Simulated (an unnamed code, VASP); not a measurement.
## One calculation of AlN, two programs

INCAR

```
PREC = Accurate
ENCUT = 520
EDIFF = 1E-6
ISMEAR = 0
SIGMA = 0.05
LREAL = F
LASPH = T
NELM = 80
ALGO = Normal
ISIF = 2
LWAVE = F
LCHARG = F
NBANDS = 16
```

KPOINTS

```
regular mesh
0
Gamma
  9 9 6
```

Contents of POSCAR:

```
AlN
1.0
    3.2758593918      0.0000000000      0.0000000000
   -1.6379296959      2.8369774526      0.0000000000
    0.0000000000      0.0000000000      4.1006874222
Al N
2 2
Direct
    0.3333333333      0.6666666667      0.7664069085
    0.6666666667      0.3333333333      0.2664069085
    0.3333333333      0.6666666667      0.2183955428
    0.6666666667      0.3333333333      0.7183955428
```

Input for the unnamed code:

```yaml
crystal:
  lattice:
    - [3.2758593918, 0.0, 0.0]
    - [-1.6379296959, 2.8369774526, 0.0]
    - [0.0, 0.0, 4.1006874222]
  atoms:
    - { symbol: Al, position: [0.3333333333, 0.6666666667, 0.7664069085] }
    - { symbol: Al, position: [0.6666666667, 0.3333333333, 0.2664069085] }
    - { symbol: "N", position: [0.3333333333, 0.6666666667, 0.2183955428] }
    - { symbol: "N", position: [0.6666666667, 0.3333333333, 0.7183955428] }
basis:
  ecutwfc: 520.0
kpoints:
  mp_grid: { grid: [9, 9, 6] }
hamiltonian:
  xc: lda
  pseudopotentials: { kind: paw, paw: { folder: soft_1 } }
scf:
  occupations: { method: gaussian, width: 0.05 }
output:
  forces: true
  stress: true
  eigenvalues: true
```

Change from the starting cell: mode 4 frozen in at -0.130 Å, equal normal strain along x, y and z +0.0000.

Alike in both runs: task single point; functional LDA; k mesh 9 × 9 × 6; occupations gaussian, width 0.05 eV; no spin polarisation.

```csv
,VASP,unnamed code
version,VASP 6.6.1,unnamed code
potentials or method,"VASP PAW LDA potentials, release 64 (Al, N), cutoff 520 eV","scalar-relativistic, plane waves, PAW"
valence electrons in the cell,16,16
```

VASP gave:

```
gap on the k mesh at the Fermi level (eV)                     : 3.79
least direct gap on the mesh (eV)                             : 3.79
pressure (GPa)                                                : 5.0
traceless stress, the component that is largest in VASP (GPa) : 13.87
rms of the force components (eV/Å)                            : 0.595
```

Question: Which values does the unnamed code return?

Answer: gap on the k mesh at the Fermi level (eV): 3.79; least direct gap on the mesh (eV): 3.79; pressure (GPa): 4.3; traceless stress, the component that is largest in VASP (GPa): 13.74; rms of the force components (eV/Å): 0.574.

LDA's correlation is that of Perdew and Zunger in VASP and of Perdew and Wang (1992) in the unnamed code. Atom by atom the forces differ by 0.021 eV/Å (rms over components).

Time and hardware:

|  | unnamed code | VASP |
| --- | --- | --- |
| wall time | 0.98 s | not given |
| run on | 1 thread | 1 core |
| processor | AMD EPYC 9R45 (Zen 5) | Intel Xeon 8259CL |
| launch command | `dft run input.yaml --threads 1 --pin off --max-ram 2048MiB --backend cpu --events-out ev --progress --plain --runs-dir out` | `mpirun -np 1 vasp_std > vasp.out` |

Each time is that of a single run on a shared host, so it is rough. A run may also have computed things that aren't shown. The unnamed code was a development build. These times show the scale of the cost.
